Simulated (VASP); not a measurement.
# Mg3Sb2 (P-3m1) in VASP: further runs

The runs below take Mg3Sb2 through single point, relaxation of shape and atoms at fixed volume, with PBE.

All numbers are computed with VASP 6.6.1; they aren't measurements. Logs are shortened: lines on timing, memory, paths and dates and some standing lists are left out, and cuts for length are marked.

## Step 1: The cell of the first run

Symmetry: P-3m1, No. 164, trigonal system. The conventional cell has a = 4.582 Å, b = 4.582 Å, c = 7.244 Å, α = 90.00°, β = 90.00°, γ = 120.00°. Within 3.8 Å of Mg (site symmetry 3m) lie 4 Sb at 2.82 to 2.86 Å and 6 Mg at 3.25 to 3.77 Å. Mg (site symmetry -3m) has 6 Sb at 3.15 Å and 6 Mg at 3.77 Å within 4.1 Å. Within 3.7 Å of Sb (site symmetry 3m) lie 7 Mg at 2.82 to 3.15 Å.

## Step 2: Single point, PBE

Contents of INCAR:

```
PREC     = Accurate       # precision mode
ENCUT    = 600            # plane-wave cutoff, eV
EDIFF    = 1E-6           # SCF threshold, eV
ISMEAR   = 0              # smearing method
SIGMA    = 0.1            # smearing width, eV
LREAL    = F              # projectors in reciprocal space
LASPH    = T              # aspherical terms in the spheres
NELM     = 120            # most SCF steps
ALGO     = Normal         # electronic algorithm
ISIF     = 2              # what is computed and relaxed
LWAVE    = F              # write WAVECAR
LCHARG   = F              # write CHGCAR
GGA      = PE             # functional
NBANDS   = 16             # bands
GGA_COMPAT= F
```

Contents of KPOINTS:

```
regular mesh
0
Gamma
  6 6 4
```

Contents of POSCAR:

```
Mg3Sb2
1.0
    4.5820000000      0.0000000000      0.0000000000
   -2.2910000000      3.9681284001      0.0000000000
    0.0000000000      0.0000000000      7.2440000000
Mg Sb
3 2
Direct
    0.3333333333      0.6666666667      0.6300000000
    0.6666666667      0.3333333333      0.3700000000
    0.0000000000      0.0000000000      0.0000000000
    0.3333333333      0.6666666667      0.2350000000
    0.6666666667      0.3333333333      0.7650000000
```

Potentials or basis: VASP PAW PBE potentials, release 64 (Mg, Sb).

Launch:

```sh
$ cat potpaw_PBE.64/Mg/POTCAR potpaw_PBE.64/Sb/POTCAR > POTCAR
$ mpirun -np 1 vasp_std > vasp.out
```

OUTCAR:

```text
PREC = Accurate
   ENCUT = 600
   EDIFF = 1E-6
   ISMEAR = 0
   LREAL = F
   LASPH = T
   NELM = 120
   ISIF = 2
   GGA = PE

 ion  position               nearest neighbor table
   1  0.333  0.667  0.630-   5 2.82   5 2.82   5 2.82   4 2.86   2 3.25   2 3.25   2 3.25
   2  0.667  0.333  0.370-   4 2.82   4 2.82   4 2.82   5 2.86   1 3.25   1 3.25   1 3.25
   3  0.000  0.000  0.000-   4 3.15   5 3.15   4 3.15   5 3.15   5 3.15   4 3.15
   4  0.333  0.667  0.235-   2 2.82   2 2.82   2 2.82   1 2.86   3 3.15   3 3.15   3 3.15
   5  0.667  0.333  0.765-   1 2.82   1 2.82   1 2.82   2 2.86   3 3.15   3 3.15   3 3.15

  LATTYP: Found a hexagonal cell.
 ALAT       =     4.5820000000
 C/A-ratio  =     1.5809690092

  Lattice vectors:

 A1 = (   4.5820000000,   0.0000000000,   0.0000000000)
 A2 = (  -2.2910000000,   3.9681284001,   0.0000000000)
 A3 = (   0.0000000000,   0.0000000000,   7.2440000000)

Analysis of symmetry for initial positions (statically):
=====================================================================
 Subroutine PRICEL returns:
 Original cell was already a primitive cell.

 Routine SETGRP: Setting up the symmetry group for a
 hexagonal supercell.

 Subroutine GETGRP returns: Found 12 space group operations
 (whereof 12 operations were pure point group operations)
 out of a pool of 24 trial point group operations.

The static configuration has the point symmetry D_3d.

Analysis of symmetry for dynamics (positions and initial velocities):
=====================================================================
 Subroutine PRICEL returns:
 Original cell was already a primitive cell.

 Routine SETGRP: Setting up the symmetry group for a
 hexagonal supercell.

 Subroutine GETGRP returns: Found 12 space group operations
 (whereof 12 operations were pure point group operations)
 out of a pool of 24 trial point group operations.

The dynamic configuration has the point symmetry D_3d.

 Subroutine INISYM returns: Found 12 space group operations
 (whereof 12 operations are pure point group operations),
 and found     1 'primitive' translations

----------------------------------------------------------------------------------------

                                     Primitive cell

  volume of cell :     131.7101

  direct lattice vectors                    reciprocal lattice vectors
     4.582000000  0.000000000  0.000000000     0.218245308  0.126003987  0.000000000
    -2.291000000  3.968128400  0.000000000     0.000000000  0.252007974  0.000000000
     0.000000000  0.000000000  7.244000000     0.000000000  0.000000000  0.138045279

  length of vectors
     4.582000000  4.582000000  7.244000000     0.252007974  0.252007974  0.138045279

  position of ions in fractional coordinates (direct lattice)
     0.333333333  0.666666667  0.630000000
     0.666666667  0.333333333  0.370000000
     0.000000000  0.000000000  0.000000000
     0.333333333  0.666666667  0.235000000
     0.666666667  0.333333333  0.765000000

  ion indices of the primitive-cell ions
   primitive index   ion index
                 1           1
                 2           2
                 3           3
                 4           4
                 5           5

----------------------------------------------------------------------------------------

 KPOINTS: regular mesh

Automatic generation of k-mesh.
 Grid dimensions read from file:
 generate k-points for:    6    6    4

 Generating k-lattice:

  Cartesian coordinates                     Fractional coordinates (reciprocal lattice)
     0.036374218  0.021000665  0.000000000     0.166666667  0.000000000  0.000000000
     0.000000000  0.042001329  0.000000000     0.000000000  0.166666667  0.000000000
     0.000000000  0.000000000  0.034511320     0.000000000  0.000000000  0.250000000

  Length of vectors
     0.042001329  0.042001329  0.034511320

  Shift w.r.t. Gamma in fractional coordinates (k-lattice)
     0.000000000  0.000000000  0.000000000

 Subroutine IBZKPT returns following result:
 ===========================================

 Found     24 irreducible k-points:

 Following reciprocal coordinates:
            Coordinates               Weight
  0.000000  0.000000  0.000000      1.000000
  0.166667  0.000000  0.000000      6.000000
  0.333333  0.000000  0.000000      6.000000
  0.500000  0.000000  0.000000      3.000000
  0.166667  0.166667  0.000000      6.000000
  0.333333  0.166667  0.000000     12.000000
[... 16 lines left out ...]
  0.333333  0.166667  0.500000     12.000000
  0.333333  0.333333  0.500000      2.000000
   k-points           NKPTS =     24   k-points in BZ     NKDIM =     24   number of bands    NBANDS=     16
   number of dos      NEDOS =    301   number of ions     NIONS =      5
   total plane-waves  NPLWV =  96000
   dimension x,y,z NGX =    40 NGY =   40 NGZ =   60
   dimension x,y,z NGXF=    80 NGYF=   80 NGZF=  120
   ions per type =               3   2
   NGX,Y,Z   is equivalent  to a cutoff of  14.51, 14.51, 13.77 a.u.
   NGXF,Y,Z  is equivalent  to a cutoff of  29.03, 29.03, 27.54 a.u.
 SYSTEM =  unknown system
   PREC   = accura    normal or accurate (medium, high low for compatibility)
   ISTART =      0    job   : 0-new  1-cont  2-samecut
   ICHARG =      2    charge: 1-file 2-atom 10-const
   ISPIN  =      1    spin polarized calculation?
   LNONCOLLINEAR =      F non collinear calculations
   LSORBIT =      F    spin-orbit coupling
   LASPH  =      T    aspherical Exc in radial PAW
   ENCUT  =  600.0 eV  44.10 Ry    6.64 a.u.   9.15  9.15 14.47*2*pi/ulx,y,z
   NELM   =    120;   NELMIN=  2; NELMDL= -5     # of ELM steps
   EDIFF  = 0.1E-05   stopping-criterion for ELM
   LREAL  =      F    real-space projection
   EDIFFG = 0.1E-04   stopping-criterion for IOM
   NSW    =      0    number of steps for IOM
   IBRION =     -1    ionic relax: 0-MD 1-quasi-New 2-CG
   NFREE  =      0    steps in history (QN), initial steepest desc. (CG)
   ISIF   =      2    stress and relaxation
   ISYM   =      2    0-nonsym 1-usesym 2-fastsym
   POTIM  = 0.5000    time-step for ionic-motion
   TEBEG  =    0.0;   TEEND  =   0.0 temperature during run
   PSTRESS=    0.0 pullay stress
   NELECT =      16.0000    total number of electrons
   NUPDOWN=      -1.0000    fix difference up-down
   EMIN   =  10.00;   EMAX   =-10.00  energy-range for DOS
   EFERMI =   0.00;   METHOD = LEGACY
   ISMEAR =     0;   SIGMA  =   0.10  broadening in eV -4-tet -1-fermi 0-gaus
   EFERMI_NEDOS =   21; number of points for ismear=-14 and -15
   IALGO  =     38    algorithm
   IMIX   =      4    mixing-type and parameters
     AMIX     =   0.40;   BMIX     =  1.00
     AMIX_MAG =   1.60;   BMIX_MAG =  1.00
  volume/ion in A,a.u.               =      26.34       177.76
  Fermi-wavevector in a.u.,A,eV,Ry     =   0.810790  1.532171  8.944205  0.657381
  Thomas-Fermi vector in A             =   1.920030
   LORBIT       =      0    0 simple, 1 ext, 2 COOP (PROOUT), +10 PAW based schemes
   GGA     = PE    functional components
   LHFCALC =     F    Hartree Fock is set to
   AEXX    =    0.0000 exact exchange contribution
   IVDW    =     0    specifies the selected vdW correction
   LEPSILON=     F    determine dielectric tensor
   LRPA    =     F    only Hartree local field effects (RPA)
 non-spin polarized calculation
 Gauss-broadening in eV      SIGMA  =   0.10
  energy-cutoff  :      600.00
  volume of cell :      131.71
 maximum number of plane-waves:      4414
 NGX is ok and might be reduce to    40

 number of electron      16.0000000 magnetization

 Free energy of the ion-electron system (eV)
  ---------------------------------------------------
  ext. energy  EPLUGINS =         0.00000000
  ---------------------------------------------------
  free energy    TOTEN  =       -14.59526600 eV

  energy without entropy =      -14.59507524  energy(sigma->0) =      -14.59517062

 E-fermi :   4.4642     XC(G=0):  -8.7627

 val. band max:        4.3427618614   @ k =   0.0000   0.0000   0.0000
 cond. band min:       4.6074682546   @ k =   0.3333   0.3333   0.0000
 fundamental gap:      0.2647063932
 Fermi energy:         4.4642365016

 k-point     1 :       0.0000    0.0000    0.0000
  band No.  band energies     occupation
      1      -5.8610      2.00000
      2      -4.6451      2.00000
      3      -0.4904      2.00000
      4       3.3092      2.00000
      5       3.3092      2.00000
      6       4.0276      2.00000
[... 8 lines left out ...]
     15       8.5020      0.00000
     16       9.4426      0.00000

 k-point     2 :       0.1667    0.0000    0.0000
  band No.  band energies     occupation
      1      -5.6752      2.00000
      2      -4.5398      2.00000
      3      -0.2535      2.00000
      4       1.9420      2.00000
      5       2.7289      2.00000
      6       2.8769      2.00000
[... 8 lines left out ...]
     15       8.5244      0.00000
     16       9.0592      0.00000

 k-point     3 :       0.3333    0.0000    0.0000
  band No.  band energies     occupation
      1      -5.1887      2.00000
      2      -4.3563      2.00000
      3       0.2814      2.00000
      4       0.5436      2.00000
      5       1.2888      2.00000
      6       2.3388      2.00000
[... 8 lines left out ...]
     15       9.8173      0.00000
     16       9.9837      0.00000

 k-point     4 :       0.5000    0.0000    0.0000
  band No.  band energies     occupation
      1      -4.7860      2.00000
      2      -4.3698      2.00000
      3      -0.2119      2.00000
      4       0.6524      2.00000
      5       1.2017      2.00000
      6       2.1348      2.00000
[... 8 lines left out ...]
     15      10.0715      0.00000
     16      10.7303      0.00000
[... 324 lines left out ...]
 k-point    22 :       0.1667    0.1667    0.5000
  band No.  band energies     occupation
      1      -4.9276      2.00000
      2      -4.9219      2.00000
      3       0.5795      2.00000
      4       0.7734      2.00000
      5       2.2939      2.00000
      6       2.3335      2.00000
[... 8 lines left out ...]
     15       8.8178      0.00000
     16       9.6211      0.00000

 k-point    23 :       0.3333    0.1667    0.5000
  band No.  band energies     occupation
      1      -4.5888      2.00000
      2      -4.5661      2.00000
      3      -0.1334      2.00000
      4       0.0765      2.00000
      5       1.5350      2.00000
      6       1.7714      2.00000
[... 8 lines left out ...]
     15       9.9767      0.00000
     16      10.1241      0.00000

 k-point    24 :       0.3333    0.3333    0.5000
  band No.  band energies     occupation
      1      -4.4485      2.00000
      2      -4.4485      2.00000
      3       0.1344      2.00000
      4       0.1344      2.00000
      5       0.5263      2.00000
      6       1.0326      2.00000
[... 8 lines left out ...]
     15       9.5863      0.00000
     16      10.0144      0.00000

------------------------ aborting loop because EDIFF is reached ----------------------------------------

  FORCE on cell =-STRESS in cart. coord.  units (eV):
  Direction    XX          YY          ZZ          XY          YZ          ZX
  --------------------------------------------------------------------------------------
  -------------------------------------------------------------------------------------
  Total        0.6052262      0.6052262      1.1399714      0.0000000     -0.0000000      0.0000000
  in kB        7.3622245      7.3622245     13.8670884      0.0000000     -0.0000000      0.0000000
  external PRESSURE =       9.5305125 kB  Pullay stress =       0.0000000 kB

 VOLUME and BASIS-vectors are now :
 -----------------------------------------------------------------------------
  energy-cutoff  :      600.00
  volume of cell :      131.71
      direct lattice vectors                 reciprocal lattice vectors
     4.582000000  0.000000000  0.000000000     0.218245308  0.126003987  0.000000000
    -2.291000000  3.968128400  0.000000000     0.000000000  0.252007974  0.000000000
     0.000000000  0.000000000  7.244000000     0.000000000  0.000000000  0.138045279

 POSITION                                       TOTAL-FORCE (eV/Angst)
 -----------------------------------------------------------------------------------
     -0.00000      2.64542      4.56372        -0.000000      0.000000      0.152833
      2.29100      1.32271      2.68028        -0.000000      0.000000     -0.152833
      0.00000      0.00000      0.00000        -0.000000      0.000000      0.000000
     -0.00000      2.64542      1.70234        -0.000000      0.000000     -0.494967
      2.29100      1.32271      5.54166         0.000000      0.000000      0.494967
 -----------------------------------------------------------------------------------
    total drift:                                0.000000     -0.000000     -0.000000

  FREE ENERGIE OF THE ION-ELECTRON SYSTEM (eV)
  ---------------------------------------------------
  free  energy   TOTEN  =       -14.5952659997 eV

  energy  without entropy=      -14.5950752428  energy(sigma->0) =      -14.59517062
```

It took 57 s on 1 thread of AMD EPYC 7R13 (Zen 3), shared host; peak memory 0.27 GiB.

What came out:

* Free energy: -14.5953 eV
* Pressure: 1.0 GPa
* Largest force: 0.495 eV/Å
* Band gap on the k mesh: 0.26 eV (least direct gap 1.17 eV)

Forces in eV/Å, atoms in the order of the input:
```
Mg   0.000  0.000  0.153
Mg   0.000  0.000 -0.153
Mg   0.000  0.000  0.000
Sb   0.000  0.000 -0.495
Sb   0.000  0.000  0.495
```

Stress tensor (GPa, compression positive):
```
0.74 0.00 0.00
0.00 0.74 0.00
0.00 0.00 1.39
```

Caveat: semilocal functionals underestimate gaps, and a narrow one can read as zero; spin-orbit coupling is left out, which moves the levels of the heavy elements.

## Step 3: Single point, PBE (28.18 Å³/atom)

This run uses another cell than the first one, of 28.18 Å³/atom.

Contents of INCAR:

```
ALGO = Normal
EDIFF = 1E-6
ENCUT = 600
GGA = PE
GGA_COMPAT = F
ISIF = 2
ISMEAR = 0
LASPH = T
LCHARG = F
LREAL = F
LWAVE = F
NBANDS = 16
NELM = 120
PREC = Accurate
SIGMA = 0.01
```

Contents of KPOINTS:

```
k-points
0
Gamma
  12 12 6
```

Contents of POSCAR:

```
Mg3Sb2
1.0
    4.6788120287      0.0000000000      0.0000000000
   -2.3394060143      4.0519700764      0.0000000000
    0.0000000000      0.0000000000      7.4332908050
Mg Sb
3 2
Direct
    0.3333333333      0.6666666667      0.6326606553
    0.6666666667      0.3333333333      0.3673393447
    0.0000000000      0.0000000000      0.0000000000
    0.3333333333      0.6666666667      0.2291093382
    0.6666666667      0.3333333333      0.7708906618
```

Potentials or basis: VASP PAW PBE potentials, release 64 (Mg, Sb).

Launch:

```sh
$ cat potpaw_PBE.64/Mg/POTCAR potpaw_PBE.64/Sb/POTCAR > POTCAR
$ mpirun -np 1 vasp_std > vasp.out
```

It took 5.8 min on 1 thread of Oxide Virtual Turin-like, shared host; peak memory 0.44 GiB.

Results (log left out):

```yaml
Free_energy: -14.5938 eV
Pressure: -2.1 GPa
Largest_force: 0.011 eV/Å
Band_gap_on_the_k_mesh: 0.04 eV (least direct gap 0.76 eV)
```

Forces in eV/Å, atoms in the order of the input:
```
Mg   0.000  0.000  0.000
Mg   0.000  0.000  0.000
Mg   0.000  0.000  0.000
Sb   0.000  0.000 -0.011
Sb   0.000  0.000  0.011
```

Levels at points of the mesh, in eV from the valence-band top:
| k point | band 4 | band 5 | band 6 | band 7 | band 8 | band 9 | band 10 | band 11 | band 12 | band 13 |
| --- | --- | --- | --- | --- | --- | --- | --- | --- | --- | --- |
| (0.00, 0.00, 0.00) | -0.97 | -0.97 | -0.33 | -0.33 | 0.00 | 0.76 | 1.13 | 3.05 | 3.05 | 3.85 |
| (0.50, 0.00, 0.00) | -3.54 | -2.97 | -2.08 | -2.03 | -0.80 | 0.43 | 1.87 | 2.16 | 2.84 | 4.86 |
| (0.00, 0.00, 0.50) | -2.83 | -0.71 | -0.71 | -0.61 | -0.61 | 1.64 | 1.71 | 2.73 | 2.73 | 3.54 |
| (0.50, 0.00, 0.50) | -4.25 | -1.65 | -1.58 | -1.50 | -1.38 | 0.36 | 1.38 | 1.69 | 2.32 | 4.50 |

Caveat: semilocal functionals underestimate gaps, and a narrow one can read as zero; spin-orbit coupling is left out, which moves the levels of the heavy elements. A k mesh can miss the band edges.

## Step 4: Relaxation of shape and atoms at fixed volume, PBE (24.99 Å³/atom)

This run uses another cell than the first one, of 24.99 Å³/atom.

Contents of INCAR:

```
ALGO = Normal
EDIFF = 1E-7
EDIFFG = -0.01
ENCUT = 600
GGA = PE
GGA_COMPAT = False
IBRION = 2
ISIF = 4
ISMEAR = 0
LASPH = True
LCHARG = False
LREAL = False
LWAVE = False
NELM = 120
NELMIN = 4
NSW = 50
PREC = Accurate
SIGMA = 0.01
```

KPOINTS is that of step 3.

Contents of POSCAR:

```
Mg3Sb2
1.0
    4.5029307100      0.0000000000      0.0000000000
   -2.2514653550      3.8996523864      0.0000000000
    0.0000000000      0.0000000000      7.1167839050
Mg Sb
3 2
Direct
    0.3333333333      0.6666666667      0.6319280709
    0.6666666667      0.3333333333      0.3680719291
    0.0000000000      0.0000000000      0.0000000000
    0.3333333333      0.6666666667      0.2241696379
    0.6666666667      0.3333333333      0.7758303621
```

Launch:

```sh
$ cat potpaw_PBE.64/Mg/POTCAR potpaw_PBE.64/Sb/POTCAR > POTCAR
$ mpirun -np 1 vasp_std > vasp.out
```

Run time: 12 min. Hardware: 1 thread of Oxide Virtual Turin-like, shared host; peak memory 0.39 GiB.

It converged, with:

```yaml
Free_energy: -14.5755 eV
Energy_gained_by_relaxing: 0.3 meV/atom
Ionic_steps: 5
Pressure_after_relaxing: 3.0 GPa
Largest_force_after_relaxing: 0.009 eV/Å
Band_gap_on_the_k_mesh: 0.11 eV (least direct gap 1.23 eV)
```

Forces on the atoms (eV/Å):
```
Mg   0.000  0.000 -0.009
Mg   0.000  0.000  0.009
Mg   0.000  0.000  0.000
Sb   0.000  0.000  0.001
Sb   0.000  0.000 -0.001
```

The path:
| step | energy change (eV) | largest force (eV/Å) | pressure (GPa) | volume (Å³) |
| --- | --- | --- | --- | --- |
| 1 | 0.0000 | 0.0943 | 3.13 | 124.97 |
| 2 | -0.0008 | 0.0644 | 3.10 | 124.97 |
| 3 | -0.0014 | 0.0162 | 3.02 | 124.97 |
| 4 | -0.0015 | 0.0111 | 3.03 | 124.97 |
| 5 | -0.0015 | 0.0085 | 3.03 | 124.97 |

Final structure:
```
Mg Sb
1.0
     4.50634    0.00000    0.00000
    -2.25317    3.90260    0.00000
     0.00000    0.00000    7.10603
Mg Sb
3 2
Cartesian
  0.0000 2.6017 4.4872
  2.2532 1.3009 2.6189
  0.0000 0.0000 0.0000
  0.0000 2.6017 1.5784
  2.2532 1.3009 5.5276
```

Levels at points of the mesh, in eV from the valence-band top:
```
           k point  band 5  band 6  band 7  band 8  band 9  band 10  band 11  band 12
(0.00, 0.00, 0.00)   -1.21   -0.46   -0.46    0.00    1.23     1.30     3.01     3.01
(0.50, 0.00, 0.00)   -3.47   -2.49   -2.36   -0.97    0.29     1.99     2.12     2.72
(0.00, 0.00, 0.50)   -0.85   -0.85   -0.84   -0.84    1.76     1.96     2.64     2.64
(0.50, 0.00, 0.50)   -2.05   -1.77   -1.73   -1.65    0.49     1.23     1.72     2.06
```

Caveat: semilocal functionals underestimate gaps, and a narrow one can read as zero; spin-orbit coupling is left out, which moves the levels of the heavy elements. A k mesh can miss the band edges.

## Step 5: Overview

```tsv
task	cell	k mesh	smearing	gap on the mesh (eV)	pressure (GPa)	largest force (eV/Å)
single point	a = 4.582, b = 4.582, c = 7.244 Å, angles 90.0, 90.0, 120.0°, 5 atoms, atomic positions A	6 × 6 × 4	gaussian 0.1 eV	0.26	1.0	0.49
single point	a = 4.679, b = 4.679, c = 7.433 Å, angles 90.0, 90.0, 120.0°, 5 atoms, atomic positions B	12 × 12 × 6	gaussian 0.01 eV	0.04	-2.1	0.01
relaxation of shape and atoms at fixed volume	relaxed from a = 4.503, b = 4.503, c = 7.117 Å, angles 90.0, 90.0, 120.0°, 5 atoms, atomic positions C	12 × 12 × 6	gaussian 0.01 eV	0.11	3.0	0.01
```

Alike in all rows: level PBE; potentials or basis VASP PAW PBE potentials, release 64 (Mg, Sb); no spin polarisation; cutoff (eV) 600.

Caveats: semilocal functionals underestimate gaps, and a narrow one can read as zero; spin-orbit coupling is left out, which moves the levels of the heavy elements.

Absolute energies hang on the potentials; compare differences alone.
